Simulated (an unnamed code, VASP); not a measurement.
**One calculation of CsCl, two programs**

```
Cs Cl
1.0
     0.00000    3.23055    3.23055
     3.23055    0.00000    3.23055
     3.23055    3.23055    0.00000
Cs Cl
1 1
Direct
  0.00000 0.00000 0.00000
  0.50000 0.50000 0.50000
```

Alike in both runs: task single point; functional PBE; k mesh 6 × 6 × 6; occupations gaussian, width 0.02 eV; non-collinear spin, spin-orbit coupling.

|  | VASP | unnamed code |
| --- | --- | --- |
| version | VASP 6.6.1 | unnamed code |
| potentials or method | VASP PAW PBE potentials, release 64 (Cs_sv, Cl), cutoff 500 eV | scalar-relativistic, plane waves, PAW |
| valence electrons in the cell | 16 | 16 |

VASP gave:

| Item | Value |
| --- | --- |
| pressure (GPa) | 6.8 |
| net moment per atom (μB) | 0.00 |

Problem. Which values does the unnamed code return?

Solution. Pressure (GPa): 6.7; net moment per atom (μB): 0.00.

Run times:

|  | VASP | unnamed code |
| --- | --- | --- |
| wall time | not given | 12 s |
| run on | 1 core | 1 thread |
| processor | Intel Xeon Platinum 8488C (Sapphire Rapids) | not recorded |
| launch command | `mpirun -np 1 vasp_ncl > vasp.out` | `dft run input.yaml --threads 1 --pin off --max-ram 1331MiB --backend cpu --events-out ev --progress --plain --runs-dir out` |

Each time is that of a single run on a shared host, so it is rough. A run may also have computed things that aren't shown. The unnamed code was a development build. These times show the scale of the cost.
